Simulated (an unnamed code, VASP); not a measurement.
Si: VASP beside the unnamed code

```
Si
1.0
     0.00000    1.60739    1.60739
     1.60739    0.00000    1.60739
     1.60739    1.60739    0.00000
Si
1
Direct
  0.00000 0.00000 0.00000
```

Alike in both runs: task relaxation of cell and atoms; functional PBE; k mesh 10 × 10 × 10; occupations gaussian, width 0.1 eV; no spin polarisation.

|  | VASP | unnamed code |
| --- | --- | --- |
| version | VASP 6.6.1 | unnamed code |
| potentials or method | VASP PAW PBE potentials, release 64 (Si), cutoff 500 eV | scalar-relativistic, plane waves, PAW |
| valence electrons in the cell | 4 | 4 |

VASP gave:

| Property | Result |
| --- | --- |
| gap on the k mesh at the Fermi level, each at its own relaxed structure (eV) | none |
| relaxed volume (Å³/atom) | 14.34 |
| relaxed cell length with the largest relative difference (Å) | 2.727 |

Problem. What did the unnamed code give for the same quantities?

Solution. gap on the k mesh at the Fermi level, each at its own relaxed structure (eV): none; relaxed volume (Å³/atom): 14.39; relaxed cell length with the largest relative difference (Å): 2.730.

A gap of «none» marks a metal or a gap that the smearing closes.

Noted on VASP's run: the volume moved by over 15 %.

Cost of the runs:

|  | VASP | unnamed code |
| --- | --- | --- |
| wall time | not given | 5.1 s |
| run on | 1 core | 1 thread |
| processor | Intel Xeon 6975P-C (Granite Rapids) | Intel Xeon Platinum 8259CL (Skylake/Cascade Lake) |
| launch command | `mpirun -np 1 vasp_std > vasp.out` | `dft run input.yaml --threads 1 --pin off --max-ram 2560MiB --backend cpu --events-out ev --progress --plain --runs-dir out` |

Each run was timed once on a shared host, so it is rough. The unnamed code's time covers its whole relaxation, of 8 steps. The unnamed code was a development build. These times show the scale of the cost.
